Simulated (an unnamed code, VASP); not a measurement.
# BaSi2C2: VASP beside the unnamed code

INCAR

```
  ALGO = Normal
  EDIFF = 1E-6
  EDIFFG = -0.04
  ENCUT = 600
  GGA = PE
  IBRION = 2
  ISIF = 3
  ISMEAR = 0
  LASPH = T
  LCHARG = F
  LREAL = F
  LWAVE = F
  NELM = 80
  NSW = 90
  PREC = Accurate
  SIGMA = 0.1
```

The input KPOINTS:

```
k-points
0
Gamma
  4 4 6
```

File POSCAR:

```
BaSi2C2
1.0
    3.1392987100     -3.5244028000      0.0000000000
    3.1392987100      3.5244028000      0.0000000000
    0.0000000000      0.0000000000      3.4754883600
Ba Si C
1 2 2
Direct
    0.5000000000      0.5000000000      0.0000000000
    0.1343689400      0.8656310600      0.5000000000
    0.8656310600      0.1343689400      0.5000000000
    0.0000000000      0.5000000000      0.5000000000
    0.5000000000      0.0000000000      0.5000000000
```

Input for the unnamed code:

```yaml
crystal:
  lattice:
    - [3.13929871, -3.5244028, 0.0]
    - [3.13929871, 3.5244028, 0.0]
    - [0.0, 0.0, 3.47548836]
  atoms:
    - { symbol: Ba, position: [0.5, 0.5, 0.0] }
    - { symbol: Si, position: [0.13436894, 0.86563106, 0.5] }
    - { symbol: Si, position: [0.86563106, 0.13436894, 0.5] }
    - { symbol: C, position: [0.0, 0.5, 0.5] }
    - { symbol: C, position: [0.5, 0.0, 0.5] }
basis:
  ecutwfc: 420
kpoints:
  mp_grid: { grid: [4, 4, 6] }
hamiltonian:
  xc: pbe
scf:
  occupations: { method: gaussian, width: 0.1 }
  lower_state_search: "off"
output:
  forces: true
  stress: true
  eigenvalues: true
relax:
  adjacent_minimum: "off"
  f_tol: 0.04
  max_steps: 70
  cell: { stress_tol: 0.4 }
```

Alike in both runs: task relaxation of cell and atoms; functional PBE; k mesh 4 × 4 × 6; occupations gaussian, width 0.1 eV; no spin polarisation.

|  | VASP | unnamed code |
| --- | --- | --- |
| version | VASP 6.6.1 | unnamed code |
| potentials or method | VASP PAW PBE potentials, release 64 (Ba_sv, Si, C), cutoff 600 eV | scalar-relativistic, plane waves, PAW |
| valence electrons in the cell | 26 | 26 |

VASP gave:

| Quantity | Value |
| --- | --- |
| gap on the k mesh at the Fermi level, each at its own relaxed structure (eV) | none |
| relaxed volume (Å³/atom) | 19.84 |
| relaxed cell length with the largest relative difference (Å) | 4.050 |

Q: Which values does the unnamed code return?

A: gap on the k mesh at the Fermi level, each at its own relaxed structure (eV): none; relaxed volume (Å³/atom): 19.64; relaxed cell length with the largest relative difference (Å): 4.013.

A gap of «none» marks a metal or a gap that the smearing closes.

Neither program's run includes spin-orbit coupling. Noted on VASP's run: the volume moved by over 15 %.

How long it took:

- unnamed code: 25 s of wall time on 1 thread of an Intel Xeon Platinum 8375C (Ice Lake), started by `dft run input.yaml --threads 1 --pin off --max-ram 2560MiB --backend cpu --events-out ev --progress --plain --runs-dir out`.

Each time is that of a single run on a host shared with other jobs, which can slow it. The unnamed code's time covers its whole relaxation, of 10 steps. The unnamed code was a development build.
